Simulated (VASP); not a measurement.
# Fe (Fm-3m) in VASP: further runs

Fe is run at these levels: BLYP; tasks: single point.

Everything below comes from runs of VASP 6.6.1. Logs are shortened: lines on timing, memory, paths and dates and some standing lists are left out, and cuts for length are marked.

## Step 1: The cell of the first run

It takes space group Fm-3m (No. 225, cubic). The conventional cell has a = 3.588 Å, b = 3.588 Å, c = 3.588 Å, α = 90.00°, β = 90.00°, γ = 90.00°. Within 3.3 Å of Fe (site symmetry m-3m) lie 12 Fe at 2.54 Å.

## Step 2: Single point, BLYP (volume scaled by 1.08)

INCAR reads:

```
SYSTEM = Fe
PREC = Accurate
ENCUT = 520
EDIFF = 1E-6
ISMEAR = -1
SIGMA = 0.1
LREAL = .FALSE.
LASPH = .TRUE.
NELM = 60
ALGO = Normal
ISIF = 2
LWAVE = .FALSE.
LCHARG = .FALSE.
GGA = B5
ALDAX = 1.0
AGGAX = 1.0
AGGAC = 1.0
ALDAC = 0.0
NBANDS = 10
```

KPOINTS reads:

```
regular mesh
0
G
  17 17 17
  0 0 0
```

POSCAR reads:

```
Fe
1.0
    0.0000000000      1.7939142411      1.7939142411
    1.7939142411      0.0000000000      1.7939142411
    1.7939142411      1.7939142411      0.0000000000
Fe
1
Direct
    0.0000000000      0.0000000000      0.0000000000
```

Potentials or basis: VASP PAW PBE potentials, release 64 (Fe).

Run with:

```console
$ cat potpaw_PBE.64/Fe/POTCAR > POTCAR
$ mpirun -np 1 vasp_std > vasp.out
```

OUTCAR:

```text
SYSTEM = Fe
   PREC = Accurate
   ENCUT = 520
   EDIFF = 1E-6
   ISMEAR = -1
   LREAL = .FALSE.
   LASPH = .TRUE.
   NELM = 60
   ISIF = 2
   GGA = B5

 ion  position               nearest neighbor table
   1  0.000  0.000  0.000-

  LATTYP: Found a face centered cubic cell.
 ALAT       =     3.5878284822

  Lattice vectors:

 A1 = (   0.0000000000,   1.7939142411,   1.7939142411)
 A2 = (   1.7939142411,   0.0000000000,   1.7939142411)
 A3 = (   1.7939142411,   1.7939142411,   0.0000000000)

Analysis of symmetry for initial positions (statically):
=====================================================================
 Subroutine PRICEL returns:
 Original cell was already a primitive cell.

 Routine SETGRP: Setting up the symmetry group for a
 face centered cubic supercell.

 Subroutine GETGRP returns: Found 48 space group operations
 (whereof 48 operations were pure point group operations)
 out of a pool of 48 trial point group operations.

The static configuration has the point symmetry O_h .

Analysis of symmetry for dynamics (positions and initial velocities):
=====================================================================
 Subroutine PRICEL returns:
 Original cell was already a primitive cell.

 Routine SETGRP: Setting up the symmetry group for a
 face centered cubic supercell.

 Subroutine GETGRP returns: Found 48 space group operations
 (whereof 48 operations were pure point group operations)
 out of a pool of 48 trial point group operations.

The dynamic configuration has the point symmetry O_h .

 Subroutine INISYM returns: Found 48 space group operations
 (whereof 48 operations are pure point group operations),
 and found     1 'primitive' translations

----------------------------------------------------------------------------------------

                                     Primitive cell

  volume of cell :      11.5461

  direct lattice vectors                    reciprocal lattice vectors
     0.000000000  1.793914241  1.793914241    -0.278720124  0.278720124  0.278720124
     1.793914241  0.000000000  1.793914241     0.278720124 -0.278720124  0.278720124
     1.793914241  1.793914241  0.000000000     0.278720124  0.278720124 -0.278720124

  length of vectors
     2.536977849  2.536977849  2.536977849     0.482757416  0.482757416  0.482757416

  position of ions in fractional coordinates (direct lattice)
     0.000000000  0.000000000  0.000000000

  ion indices of the primitive-cell ions
   primitive index   ion index
[... 72 lines left out ...]
   NELM   =     60;   NELMIN=  2; NELMDL= -5     # of ELM steps
   EDIFF  = 0.1E-05   stopping-criterion for ELM
   LREAL  =      F    real-space projection
   EDIFFG = 0.1E-04   stopping-criterion for IOM
   NSW    =      0    number of steps for IOM
   IBRION =     -1    ionic relax: 0-MD 1-quasi-New 2-CG
   NFREE  =      0    steps in history (QN), initial steepest desc. (CG)
   ISIF   =      2    stress and relaxation
   ISYM   =      2    0-nonsym 1-usesym 2-fastsym
   POTIM  = 0.5000    time-step for ionic-motion
   TEBEG  =    0.0;   TEEND  =   0.0 temperature during run
   PSTRESS=    0.0 pullay stress
   NELECT =       8.0000    total number of electrons
   NUPDOWN=      -1.0000    fix difference up-down
   EMIN   =  10.00;   EMAX   =-10.00  energy-range for DOS
   EFERMI =   0.00;   METHOD = LEGACY
   ISMEAR =    -1;   SIGMA  =   0.10  broadening in eV -4-tet -1-fermi 0-gaus
   EFERMI_NEDOS =   21; number of points for ismear=-14 and -15
   IALGO  =     38    algorithm
   IMIX   =      4    mixing-type and parameters
     AMIX     =   0.40;   BMIX     =  1.00
     AMIX_MAG =   1.60;   BMIX_MAG =  1.00
  volume/ion in A,a.u.               =      11.55        77.92
  Fermi-wavevector in a.u.,A,eV,Ry     =   1.448638  2.737529 28.552527  2.098552
  Thomas-Fermi vector in A             =   2.566456
   LORBIT       =      0    0 simple, 1 ext, 2 COOP (PROOUT), +10 PAW based schemes
   GGA     = B5    functional components
   LHFCALC =     F    Hartree Fock is set to
   AEXX    =    0.0000 exact exchange contribution
   IVDW    =     0    specifies the selected vdW correction
   LEPSILON=     F    determine dielectric tensor
   LRPA    =     F    only Hartree local field effects (RPA)
 non-spin polarized calculation
  energy-cutoff  :      520.00
  volume of cell :       11.55
 maximum number of plane-waves:       331
   NGX =  9   NGY =  9   NGZ =  9

 number of electron       8.0000000 magnetization

 Free energy of the ion-electron system (eV)
  ---------------------------------------------------
  ext. energy  EPLUGINS =         0.00000000
  ---------------------------------------------------
  free energy    TOTEN  =        -6.96621716 eV

  energy without entropy =       -6.89572186  energy(sigma->0) =       -6.93096951

 E-fermi :   6.0087     XC(G=0): -12.4544

 val. band max:        6.0059646792   @ k =   0.2941   0.1176   0.0000
 cond. band min:       6.0141593201   @ k =  -0.1765   0.2941   0.1176
 fundamental gap:      0.0081946410
 Fermi energy:         6.0086832227

 k-point     1 :       0.0000    0.0000    0.0000
  band No.  band energies     occupation
      1      -1.9660      2.00000
      2       4.6330      2.00000
      3       4.6330      2.00000
      4       4.6330      2.00000
      5       5.9221      1.40793
      6       5.9221      1.40793
      7      28.6520      0.00000
      8      33.1158      0.00000
      9      33.1158      0.00000
     10      33.1158      0.00000
[... 287 lines left out ...]
 k-point    24 :      -0.1176    0.0588    0.0000
  band No.  band energies     occupation
      1      -1.1378      2.00000
      2       4.3667      2.00000
      3       4.8323      1.99998
      4       4.8366      1.99998
      5       5.7426      1.86935
      6       5.9750      1.16681
      7      26.3273      0.00000
      8      28.6765      0.00000
      9      31.7229      0.00000
     10      33.7686      0.00000

 [... further k-points ...]
[... 5 lines left out ...]
  --------------------------------------------------------------------------------------
  -------------------------------------------------------------------------------------
  Total       -1.1370964     -1.1370964     -1.1370964     -0.0000000      0.0000000     -0.0000000
  in kB     -157.7875831   -157.7875831   -157.7875831     -0.0000000      0.0000000     -0.0000000
  external PRESSURE =    -157.7875831 kB  Pullay stress =       0.0000000 kB

 VOLUME and BASIS-vectors are now :
 -----------------------------------------------------------------------------
  energy-cutoff  :      520.00
  volume of cell :       11.55
      direct lattice vectors                 reciprocal lattice vectors
     0.000000000  1.793914241  1.793914241    -0.278720124  0.278720124  0.278720124
     1.793914241  0.000000000  1.793914241     0.278720124 -0.278720124  0.278720124
     1.793914241  1.793914241  0.000000000     0.278720124  0.278720124 -0.278720124

 POSITION                                       TOTAL-FORCE (eV/Angst)
 -----------------------------------------------------------------------------------
      0.00000      0.00000      0.00000         0.000000      0.000000      0.000000
 -----------------------------------------------------------------------------------
    total drift:                               -0.000000     -0.000000     -0.000000

  FREE ENERGIE OF THE ION-ELECTRON SYSTEM (eV)
  ---------------------------------------------------
  free  energy   TOTEN  =        -6.9662171550 eV

  energy  without entropy=       -6.8957218587  energy(sigma->0) =       -6.93096951
```

stdout:

```text
POSCAR found type information on POSCAR Fe
 POSCAR found :  1 types and       1 ions
 scaLAPACK will be used
 -----------------------------------------------------------------------------
|                                                                             |
|                                                                             |
|     You enforced a specific xc type in the INCAR file but a different       |
|     I HOPE YOU KNOW WHAT YOU ARE DOING!                                     |
|                                                                             |
 -----------------------------------------------------------------------------

 LDA part: xc-table for (Slater(with rela. corr.)+VWN5), standard interpolation
 POSCAR, INCAR and KPOINTS ok, starting setup
 FFT: planning ... GRIDC
 FFT: planning ... GRID_SOFT
 FFT: planning ... GRID
 WAVECAR not read
 entering main loop
```

It took 35 s on 1 thread of AMD EPYC 7R43 (Zen 3), shared host; peak memory 0.1 GiB.

Results:

```
Free energy            : -6.9662 eV
Pressure               : -15.8 GPa
Band gap on the k mesh : zero (band 4 reaches 7.04 eV, above the bottom of band 5 at 5.36 eV)
```

Levels at points of the mesh, in eV from the Fermi level:
```csv
k point,band 1,band 2,band 3,band 4,band 5,band 6,band 7,band 8,band 9
"(0.00, 0.00, 0.00)",-7.97,-1.38,-1.38,-1.38,-0.09,-0.09,22.64,27.11,27.11
```

Caveat: the PAW data sets were made with another functional, which shifts forces and pressure a little; the run has no spin polarisation. Spin polarisation is off, so any magnetic state and its effect on volume and gap are missing.

## Step 3: Single point, BLYP (volume scaled by 1.12)

INCAR reads:

```
PREC = Accurate ; ENCUT = 520
EDIFF = 1E-6 ; ISMEAR = -1
SIGMA = 0.1 ; LREAL = F
LASPH = T ; NELM = 100
ALGO = Normal ; ISIF = 2
LWAVE = F ; LCHARG = F
GGA = B5 ; ALDAX = 1.0
AGGAX = 1.0 ; AGGAC = 1.0
ALDAC = 0.0 ; NBANDS = 10
```

KPOINTS reads:

```
regular mesh
0
Gamma
  17 17 17
```

POSCAR reads:

```
Fe
1.0
    0.0000000000      1.8157934003      1.8157934003
    1.8157934003      0.0000000000      1.8157934003
    1.8157934003      1.8157934003      0.0000000000
Fe
1
Direct
    0.0000000000      0.0000000000      0.0000000000
```

Potentials or basis: VASP PAW PBE potentials, release 64 (Fe).

Run with:

```console
$ cat potpaw_PBE.64/Fe/POTCAR > POTCAR
$ mpirun -np 1 vasp_std > vasp.out
```

Run time: 33 s. Hardware: 1 thread of AMD EPYC 7R43 (Zen 3), shared host; peak memory 0.1 GiB.

Results (log left out):

- Free energy: -6.9163 eV
- Pressure: -21.4 GPa
- Band gap on the k mesh: zero (band 4 reaches 6.62 eV, above the bottom of band 5 at 5.04 eV)

Levels at points of the mesh, in eV from the Fermi level:
| k point | band 2 | band 3 | band 4 | band 5 | band 6 | band 7 |
| --- | --- | --- | --- | --- | --- | --- |
| (0.00, 0.00, 0.00) | -1.31 | -1.31 | -1.31 | -0.08 | -0.08 | 22.34 |

Caveat: the PAW data sets were made with another functional, which shifts forces and pressure a little; the run has no spin polarisation. Spin polarisation is off, so any magnetic state and its effect on volume and gap are missing.
